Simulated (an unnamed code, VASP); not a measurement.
# One calculation of Ga27Sb26As, two programs

```
CELL_PARAMETERS angstrom
0.00000 9.17700 9.17700
9.17700 0.00000 9.17700
9.17700 9.17700 0.00000
ATOMIC_POSITIONS crystal
Ga 0.00000 0.00000 0.00000
Ga 0.00000 0.00000 0.33333
Ga 0.00000 0.00000 0.66667
Ga 0.00000 0.33333 0.00000
Ga 0.00000 0.33333 0.33333
Ga 0.00000 0.33333 0.66667
Ga 0.00000 0.66667 0.00000
Ga 0.00000 0.66667 0.33333
Ga 0.00000 0.66667 0.66667
Ga 0.33333 0.00000 0.00000
Ga 0.33333 0.00000 0.33333
Ga 0.33333 0.00000 0.66667
Ga 0.33333 0.33333 0.00000
Ga 0.33333 0.33333 0.33333
Ga 0.33333 0.33333 0.66667
Ga 0.33333 0.66667 0.00000
Ga 0.33333 0.66667 0.33333
Ga 0.33333 0.66667 0.66667
Ga 0.66667 0.00000 0.00000
Ga 0.66667 0.00000 0.33333
Ga 0.66667 0.00000 0.66667
Ga 0.66667 0.33333 0.00000
Ga 0.66667 0.33333 0.33333
Ga 0.66667 0.33333 0.66667
Ga 0.66667 0.66667 0.00000
Ga 0.66667 0.66667 0.33333
Ga 0.66667 0.66667 0.66667
As 0.08333 0.08333 0.08333
Sb 0.08333 0.08333 0.41667
Sb 0.08333 0.08333 0.75000
Sb 0.08333 0.41667 0.08333
Sb 0.08333 0.41667 0.41667
Sb 0.08333 0.41667 0.75000
Sb 0.08333 0.75000 0.08333
Sb 0.08333 0.75000 0.41667
Sb 0.08333 0.75000 0.75000
Sb 0.41667 0.08333 0.08333
Sb 0.41667 0.08333 0.41667
Sb 0.41667 0.08333 0.75000
Sb 0.41667 0.41667 0.08333
Sb 0.41667 0.41667 0.41667
Sb 0.41667 0.41667 0.75000
Sb 0.41667 0.75000 0.08333
Sb 0.41667 0.75000 0.41667
Sb 0.41667 0.75000 0.75000
Sb 0.75000 0.08333 0.08333
Sb 0.75000 0.08333 0.41667
Sb 0.75000 0.08333 0.75000
Sb 0.75000 0.41667 0.08333
Sb 0.75000 0.41667 0.41667
Sb 0.75000 0.41667 0.75000
Sb 0.75000 0.75000 0.08333
Sb 0.75000 0.75000 0.41667
Sb 0.75000 0.75000 0.75000
```

Alike in both runs: task electric field gradients; functional PBE; k mesh 2 × 2 × 2; occupations fermi-dirac, width 0.01 eV; no spin polarisation.

|  | VASP | unnamed code |
| --- | --- | --- |
| version | VASP 6.6.1 | unnamed code |
| potentials or method | VASP PAW PBE potentials, release 64 (Ga_d, As, Sb) | plane-wave PAW, scalar-relativistic |
| plane-wave cutoff (eV) | 520 | 420 |
| valence electrons in the cell | 486 | 756 |

The unnamed code gave:

```
pressure (GPa)                                       : 2.1
rms of the force components (eV/Å)                   : 0.135
size of Vzz on the site where it differs most (V/Å²) : 22.9
```

What did VASP give for the same quantities?

Pressure (GPa): 2.2; rms of the force components (eV/Å): 0.136; size of Vzz on the site where it differs most (V/Å²): 23.6.

Atom by atom the forces differ by 0.001 eV/Å (rms over components). VASP's potentials hold 486 valence electrons a cell and the unnamed code's 756, so a difference there can come from the potentials and not from the codes.

Spin-orbit coupling is off throughout.

Run times:

|  | VASP | unnamed code |
| --- | --- | --- |
| wall time | not given | 84 s |
| run on | 1 MPI rank | 4 threads |
| processor | AMD EPYC 7R13 (Zen 3) | Arm Neoverse V2 |
| GPUs | 1 NVIDIA H100 GPU | none |
| launch command | `mpirun -np 1 vasp_std > vasp.out` | `dft run input.yaml --threads 4 --pin off --max-ram 10240MiB --backend cpu --events-out ev --progress --plain --runs-dir out` |

Each run was timed once on a host shared with other jobs, which can slow it. A run may also have computed things that aren't shown. The unnamed code was a development build.
